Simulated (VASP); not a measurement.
Input of a VASP 6.6.1 run:

The input INCAR:

```
SYSTEM = MnS
  PREC = Accurate
  ENCUT = 520
  EDIFF = 1E-6
  ISMEAR = 0
  SIGMA = 0.05
  LREAL = .False.
  LASPH = .True.
  NELM = 60
  ALGO = Normal
  ISIF = 2
  LWAVE = .False.
  LCHARG = .False.
  GGA = PE
  NBANDS = 16
```

Contents of KPOINTS:

```
regular mesh
0
Gamma
  12 12 12
  0 0 0
```

File POSCAR:

```
MnS
1.0
    0.0000000000      2.3142862816      2.3142862816
    2.3142862816      0.0000000000      2.3142862816
    2.3142862816      2.3142862816      0.0000000000
Mn S
1 1
Direct
    0.0000000000      0.0000000000      0.0000000000
    0.5000000000      0.5000000000      0.5000000000
```

Potentials or basis: VASP PAW PBE potentials, release 64 (Mn_pv, S).

Launch:

```bash
$ cat potpaw_PBE.64/Mn_pv/POTCAR potpaw_PBE.64/S/POTCAR > POTCAR
$ mpirun -np 1 vasp_std > vasp.out
```

**Question.** Estimate the pressure.

**Answer.** 7.1 GPa.

Caveat: the run has no spin polarisation; semilocal functionals often make such compounds metallic where correlation or magnetic order opens a gap, which also shifts bond lengths. Spin polarisation is off, so any magnetic state and its effect on volume and gap are missing.

Time and hardware: the PBE single point behind this (2 atoms in its input) took 14 s (wall time) on one MPI rank of AMD EPYC 9R45 (Zen 5). The host was shared with other jobs.
